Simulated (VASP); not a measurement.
**ZnO: single point with LDA**

The system is ZnO, a slab with vacuum.

```
CELL_PARAMETERS angstrom
3.19047 0.00000 0.00000
-1.59523 2.76302 0.00000
0.00000 0.00000 28.00000
ATOMIC_POSITIONS crystal
Zn 0.33333 0.66667 0.50671
O 0.66667 0.33333 0.49329
```

```json
{
  "Program": "VASP 6.6.1",
  "Task": "single point",
  "Functional": "LDA",
  "Potentials or basis": "VASP PAW LDA potentials, release 64 (Zn, O)",
  "Cutoff": "520 eV",
  "k mesh": "9 × 9 × 1",
  "Occupations": "gaussian, width 0.1 eV",
  "Spin": "no spin polarisation"
}
```

| Quantity | Value |
| --- | --- |
| Largest force | 1.330 eV/Å |
| Band gap on the k mesh | 1.43 eV |

Forces on the atoms (eV/Å):
```
Zn   0.000  0.000 -1.330
O    0.000  0.000  1.330
```

Levels at points of the mesh, in eV from the valence-band top:
| k point | band 5 | band 6 | band 7 | band 8 | band 9 | band 10 | band 11 | band 12 | band 13 | band 14 |
| --- | --- | --- | --- | --- | --- | --- | --- | --- | --- | --- |
| (0.00, 0.00, 0.00) | -4.95 | -4.95 | -2.88 | 0.00 | 0.00 | 1.43 | 4.24 | 4.71 | 5.44 | 6.19 |

It took 81 s on 1 thread of Intel Xeon 8481C, on a shared host, peak memory 0.28 GiB.
